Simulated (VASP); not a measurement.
# BO in VASP: notebook

Aim: see how the results for BO move with the level of theory and the settings. Levels: PBE+D4, PBE. Tasks: single point.

Everything below comes from runs of VASP 6.6.1. Logs are shortened: lines on timing, memory, paths and dates and some standing lists are left out, and cuts for length are marked.

### 1 The cell of the first run

The cell holds a sheet with vacuum, 2 atoms: a = 2.341 Å, b = 2.341 Å, c = 23.800 Å, α = 90.00°, β = 90.00°, γ = 90.00°.

### 2 Single point, PBE+D4

INCAR

```
ALGO = Normal ; DIPOL = 0.5 0.5 0.294
EDIFF = 1E-6 ; ENCUT = 520
GGA = PE ; GGA_COMPAT = F
IDIPOL = 3 ; ISIF = 2
ISMEAR = 0 ; IVDW = 13
LASPH = T ; LCHARG = T
LDIPOL = T ; LELF = T
LREAL = F ; LVACPOTAV = T
LVHAR = T ; LWAVE = F
NBANDS = 12 ; NELM = 120
NELMDL = -8 ; PREC = Accurate
SIGMA = 0.1
```

KPOINTS

```
k-points
0
Gamma
  24 24 1
```

POSCAR

```
BO
1.0
    2.3413688212      0.0000000000      0.0000000000
    0.0000000000      2.3413688212      0.0000000000
    0.0000000000      0.0000000000     23.8000000000
B O
1 1
Direct
    0.0000000000      0.0000000000      0.2941176471
    0.5000000000      0.5000000000      0.2941176471
```

Potentials or basis: VASP PAW PBE potentials, release 64 (B, O).

On the command line:

```sh
cat potpaw_PBE.64/B/POTCAR potpaw_PBE.64/O/POTCAR > POTCAR
mpirun -np 1 vasp_std > vasp.out
```

OUTCAR:

```text
EDIFF = 1E-6
   ENCUT = 520
   GGA = PE
   ISIF = 2
   ISMEAR = 0
   IVDW = 13
   LASPH = T
   LREAL = F
   NELM = 120
   NELMDL = -8
   PREC = Accurate

 ion  position               nearest neighbor table
   1  0.000  0.000  0.294-   2 1.66   2 1.66   2 1.66   2 1.66
   2  0.500  0.500  0.294-   1 1.66   1 1.66   1 1.66   1 1.66

  LATTYP: Found a simple tetragonal cell.
 ALAT       =     2.3413688212
 C/A-ratio  =    10.1649939918

  Lattice vectors:

 A1 = (   2.3413688212,   0.0000000000,   0.0000000000)
 A2 = (   0.0000000000,   2.3413688212,   0.0000000000)
 A3 = (   0.0000000000,   0.0000000000,  23.8000000000)

Analysis of symmetry for initial positions (statically):
=====================================================================
 Subroutine PRICEL returns:
 Original cell was already a primitive cell.

 Routine SETGRP: Setting up the symmetry group for a
 simple tetragonal supercell.

 Subroutine GETGRP returns: Found 16 space group operations
 (whereof  8 operations were pure point group operations)
 out of a pool of 16 trial point group operations.

The static configuration has the point symmetry C_4v.
 The point group associated with its full space group is D_4h.

Analysis of symmetry for dynamics (positions and initial velocities):
=====================================================================
 Subroutine PRICEL returns:
 Original cell was already a primitive cell.

 Routine SETGRP: Setting up the symmetry group for a
 simple tetragonal supercell.

 Subroutine GETGRP returns: Found 16 space group operations
 (whereof  8 operations were pure point group operations)
 out of a pool of 16 trial point group operations.

The dynamic configuration has the point symmetry C_4v.
 The point group associated with its full space group is D_4h.

 Subroutine INISYM returns: Found 16 space group operations
 (whereof  8 operations are pure point group operations),
 and found     1 'primitive' translations

----------------------------------------------------------------------------------------

                                     Primitive cell

  volume of cell :     130.4718

  direct lattice vectors                    reciprocal lattice vectors
     2.341368821  0.000000000  0.000000000     0.427100588  0.000000000  0.000000000
     0.000000000  2.341368821  0.000000000     0.000000000  0.427100588  0.000000000
     0.000000000  0.000000000 23.800000000     0.000000000  0.000000000  0.042016807

  length of vectors
     2.341368821  2.341368821 23.800000000     0.427100588  0.427100588  0.042016807

  position of ions in fractional coordinates (direct lattice)
     0.000000000  0.000000000  0.294117647
     0.500000000  0.500000000  0.294117647

  ion indices of the primitive-cell ions
   primitive index   ion index
                 1           1
                 2           2

----------------------------------------------------------------------------------------

 KPOINTS: k-points

Automatic generation of k-mesh.
 Grid dimensions read from file:
 generate k-points for:   24   24    1

 Generating k-lattice:

  Cartesian coordinates                     Fractional coordinates (reciprocal lattice)
     0.017795858  0.000000000  0.000000000     0.041666667  0.000000000  0.000000000
     0.000000000  0.017795858  0.000000000     0.000000000  0.041666667  0.000000000
     0.000000000  0.000000000  0.042016807     0.000000000  0.000000000  1.000000000

  Length of vectors
     0.017795858  0.017795858  0.042016807

  Shift w.r.t. Gamma in fractional coordinates (k-lattice)
     0.000000000  0.000000000  0.000000000

 Subroutine IBZKPT returns following result:
 ===========================================

 Found     91 irreducible k-points:

 Following reciprocal coordinates:
            Coordinates               Weight
  0.000000  0.000000  0.000000      1.000000
  0.041667  0.000000  0.000000      4.000000
  0.083333  0.000000  0.000000      4.000000
  0.125000  0.000000  0.000000      4.000000
  0.166667  0.000000  0.000000      4.000000
  0.208333  0.000000  0.000000      4.000000
[... 16 lines left out ...]
  0.416667  0.041667  0.000000      8.000000
  0.458333  0.041667  0.000000      8.000000
 [... further k-points ...]
   k-points           NKPTS =     91   k-points in BZ     NKDIM =     91   number of bands    NBANDS=     12
   number of dos      NEDOS =    301   number of ions     NIONS =      2
   total plane-waves  NPLWV =  58320
   dimension x,y,z NGX =    18 NGY =   18 NGZ =  180
   dimension x,y,z NGXF=    36 NGYF=   36 NGZF=  360
   ions per type =               1   1
   NGX,Y,Z   is equivalent  to a cutoff of  12.78, 12.78, 12.57 a.u.
   NGXF,Y,Z  is equivalent  to a cutoff of  25.56, 25.56, 25.15 a.u.
 SYSTEM =  unknown system
   PREC   = accura    normal or accurate (medium, high low for compatibility)
   ISTART =      0    job   : 0-new  1-cont  2-samecut
   ICHARG =      2    charge: 1-file 2-atom 10-const
   ISPIN  =      1    spin polarized calculation?
   LNONCOLLINEAR =      F non collinear calculations
   LSORBIT =      F    spin-orbit coupling
   LASPH  =      T    aspherical Exc in radial PAW
   ENCUT  =  520.0 eV  38.22 Ry    6.18 a.u.   4.35  4.35 44.25*2*pi/ulx,y,z
   NELM   =    120;   NELMIN=  2; NELMDL= -8     # of ELM steps
   EDIFF  = 0.1E-05   stopping-criterion for ELM
   LREAL  =      F    real-space projection
   EDIFFG = 0.1E-04   stopping-criterion for IOM
   NSW    =      0    number of steps for IOM
   IBRION =     -1    ionic relax: 0-MD 1-quasi-New 2-CG
   NFREE  =      0    steps in history (QN), initial steepest desc. (CG)
   ISIF   =      2    stress and relaxation
   ISYM   =      2    0-nonsym 1-usesym 2-fastsym
   POTIM  = 0.5000    time-step for ionic-motion
   TEBEG  =    0.0;   TEEND  =   0.0 temperature during run
   PSTRESS=    0.0 pullay stress
   NELECT =       9.0000    total number of electrons
   NUPDOWN=      -1.0000    fix difference up-down
   EMIN   =  10.00;   EMAX   =-10.00  energy-range for DOS
   EFERMI =   0.00;   METHOD = LEGACY
   ISMEAR =     0;   SIGMA  =   0.10  broadening in eV -4-tet -1-fermi 0-gaus
   EFERMI_NEDOS =   21; number of points for ismear=-14 and -15
   IALGO  =     38    algorithm
   IMIX   =      4    mixing-type and parameters
     AMIX     =   0.40;   BMIX     =  1.00
     AMIX_MAG =   1.60;   BMIX_MAG =  1.00
  volume/ion in A,a.u.               =      65.24       440.23
  Fermi-wavevector in a.u.,A,eV,Ry     =   0.671403  1.268768  6.133266  0.450782
  Thomas-Fermi vector in A             =   1.747212
   LORBIT       =      0    0 simple, 1 ext, 2 COOP (PROOUT), +10 PAW based schemes
   GGA     = PE    functional components
   LHFCALC =     F    Hartree Fock is set to
   AEXX    =    0.0000 exact exchange contribution
   IVDW    =    13    specifies the selected vdW correction
   LEPSILON=     F    determine dielectric tensor
   LRPA    =     F    only Hartree local field effects (RPA)
 non-spin polarized calculation
 Gauss-broadening in eV      SIGMA  =   0.10
  energy-cutoff  :      520.00
  volume of cell :      130.47
 maximum number of plane-waves:      3547
 NGX is ok and might be reduce to    18

 dipolmoment           0.000000      0.000000     -0.000025 electrons x Angstroem

 number of electron       9.0000001 magnetization

 dipolmoment           0.000000      0.000000      0.000002 electrons x Angstroem

 Free energy of the ion-electron system (eV)
  ---------------------------------------------------
  ext. energy  EPLUGINS =         0.00000000
  ---------------------------------------------------
  free energy    TOTEN  =       -10.82357614 eV

  energy without entropy =      -10.81892095  energy(sigma->0) =      -10.82124854

 E-fermi :  -1.7579     XC(G=0):  -1.9933

 val. band max:       -1.7809644556   @ k =   0.3750   0.2917   0.0000
 cond. band min:      -1.7518110321   @ k =   0.1667   0.0000   0.0000
 fundamental gap:      0.0291534235
 Fermi energy:        -1.7579243763

 k-point     1 :       0.0000    0.0000    0.0000
  band No.  band energies     occupation
      1     -27.5276      2.00000
      2     -11.8035      2.00000
      3      -9.7786      2.00000
      4      -9.7786      2.00000
      5      -2.9096      2.00000
      6      -0.0934      0.00000
      7       0.7848      0.00000
      8       1.3832      0.00000
      9       1.4246      0.00000
     10       2.2311      0.00000
     11       2.4083      0.00000
     12       3.6303      0.00000

 k-point     2 :       0.0417    0.0000    0.0000
  band No.  band energies     occupation
      1     -27.5031      2.00000
      2     -11.7693      2.00000
      3      -9.9371      2.00000
      4      -9.7508      2.00000
      5      -2.8157      2.00000
      6      -0.0808      0.00000
      7       0.8372      0.00000
      8       1.4128      0.00000
      9       1.4731      0.00000
     10       2.2599      0.00000
     11       2.4573      0.00000
     12       3.6622      0.00000

 k-point     3 :       0.0833    0.0000    0.0000
  band No.  band energies     occupation
      1     -27.4301      2.00000
      2     -11.6672      2.00000
      3     -10.3778      2.00000
      4      -9.6683      2.00000
      5      -2.5589      2.00000
      6      -0.0539      0.00000
      7       0.9914      0.00000
      8       1.5003      0.00000
      9       1.6181      0.00000
     10       2.3507      0.00000
     11       2.6027      0.00000
     12       3.7617      0.00000
[... 286 lines left out ...]
 k-point    23 :       0.4167    0.0417    0.0000
  band No.  band energies     occupation
      1     -25.7740      2.00000
      2     -15.9697      2.00000
      3      -9.1198      2.00000
      4      -8.0325      2.00000
      5      -2.4413      2.00000
      6       1.6139      0.00000
      7       3.1279      0.00000
      8       4.3320      0.00000
      9       5.4198      0.00000
     10       5.6409      0.00000
     11       6.2230      0.00000
     12       6.5925      0.00000

 k-point    24 :       0.4583    0.0417    0.0000
  band No.  band energies     occupation
      1     -25.6458      2.00000
      2     -16.2629      2.00000
      3      -8.8816      2.00000
      4      -7.8943      2.00000
      5      -2.7435      2.00000
      6       2.1001      0.00000
      7       2.8004      0.00000
      8       4.0974      0.00000
      9       6.3134      0.00000
     10       6.3224      0.00000
     11       7.1680      0.00000
     12       7.5287      0.00000

 [... further k-points ...]

------------------------ aborting loop because EDIFF is reached ----------------------------------------

  DFT-D4 for vdW energy calculation

  Edisp (eV):   -0.16108

  FORCE on cell =-STRESS in cart. coord.  units (eV):
  Direction    XX          YY          ZZ          XY          YZ          ZX
  --------------------------------------------------------------------------------------
  -------------------------------------------------------------------------------------
  Total      -0.17119    -0.17119    -0.02924     0.00000     0.00000     0.00000
  in kB      -2.10214    -2.10214    -0.35907     0.00000     0.00000     0.00000
  external pressure =       -1.52 kB  Pullay stress =        0.00 kB

 VOLUME and BASIS-vectors are now :
 -----------------------------------------------------------------------------
  energy-cutoff  :      520.00
  volume of cell :      130.47
      direct lattice vectors                 reciprocal lattice vectors
     2.341368821  0.000000000  0.000000000     0.427100588  0.000000000  0.000000000
     0.000000000  2.341368821  0.000000000     0.000000000  0.427100588  0.000000000
     0.000000000  0.000000000 23.800000000     0.000000000  0.000000000  0.042016807

 POSITION                                       TOTAL-FORCE (eV/Angst)
 -----------------------------------------------------------------------------------
      0.00000      0.00000      7.00000        -0.000000      0.000000     -0.000000
      1.17068      1.17068      7.00000         0.000000     -0.000000      0.000000
 -----------------------------------------------------------------------------------
    total drift:                                0.000000      0.000000      0.000003

  FREE ENERGIE OF THE ION-ELECTRON SYSTEM (eV)
  ---------------------------------------------------
  free  energy   TOTEN  =       -10.9846565255 eV

  energy  without entropy=      -10.9800013373  energy(sigma->0) =      -10.98232893

 vacuum level on the upper side and lower side of the slab         1.307         1.307
```

Run time: 3.7 min. Hardware: 1 thread of Intel Xeon 8481C, shared host; peak memory 0.31 GiB.

Results:

- Free energy: -10.9847 eV
- Band gap on the k mesh: zero (an odd number of electrons rules out a gap without spin polarisation)
- Dispersion energy per atom: -0.081 eV

Levels at points of the mesh, in eV from the Fermi level:
```tsv
k point	band 3	band 4	band 5	band 6	band 7	band 8
(0.00, 0.00, 0.00)	-8.02	-8.02	-1.15	1.66	2.54	3.14
(0.50, 0.00, 0.00)	-7.06	-5.91	-1.13	4.20	4.94	4.95
(0.50, 0.50, 0.00)	-13.39	-5.79	-2.52	2.13	10.61	10.61
```

Caveat: an odd number of electrons without spin polarisation forces a metal; a magnetic or distorted state may lie lower.

### 3 Single point, PBE

This run uses another cell than the first one.

INCAR

```
  PREC = Accurate
  ENCUT = 520
  EDIFF = 1E-6
  ISMEAR = 0
  SIGMA = 0.1
  LREAL = False
  LASPH = True
  NELM = 120
  ALGO = Normal
  ISIF = 2
  LWAVE = False
  LCHARG = False
  LDIPOL = True
  IDIPOL = 3
  DIPOL = 0.5 0.5 0.500
  GGA = PE
  NBANDS = 12
  GGA_COMPAT = False
  NELMDL = -8
```

KPOINTS

```
Automatic mesh
0
Gamma
  6 6 1
```

POSCAR

```
BO
1.0
    3.4660870000      0.0000000000      0.0000000000
    0.0000000000      3.4660870000      0.0000000000
    0.0000000000      0.0000000000     14.0000000000
B O
1 1
Direct
    0.0000000000      0.0000000000      0.5000000000
    0.5000000000      0.5000000000      0.5000000000
```

Potentials or basis: VASP PAW PBE potentials, release 64 (B, O).

On the command line:

```sh
cat potpaw_PBE.64/B/POTCAR potpaw_PBE.64/O/POTCAR > POTCAR
mpirun -np 1 vasp_std > vasp.out
```

Run time: 33 s. Hardware: 1 thread of Intel Xeon 8481C, shared host; peak memory 0.27 GiB.

It converged, with:

| Property | Result |
| --- | --- |
| Free energy | -6.4313 eV |
| Band gap on the k mesh | zero (an odd number of electrons rules out a gap without spin polarisation) |

Levels at points of the mesh, in eV from the Fermi level:
```
           k point  band 2  band 3  band 4  band 5  band 6  band 7  band 8  band 9
(0.00, 0.00, 0.00)   -3.70   -1.38   -1.38   -1.12    2.58    4.81    4.81    6.13
(0.50, 0.00, 0.00)   -5.09   -0.74   -0.43    0.99    2.03    2.05    3.50    9.20
(0.50, 0.50, 0.00)   -3.16   -2.73   -2.73   -0.24    2.57    4.69    4.69   10.83
```

Caveat: an odd number of electrons without spin polarisation forces a metal; a magnetic or distorted state may lie lower.

The gap in the log of VASP goes by the Fermi energy; the results here count the filled bands.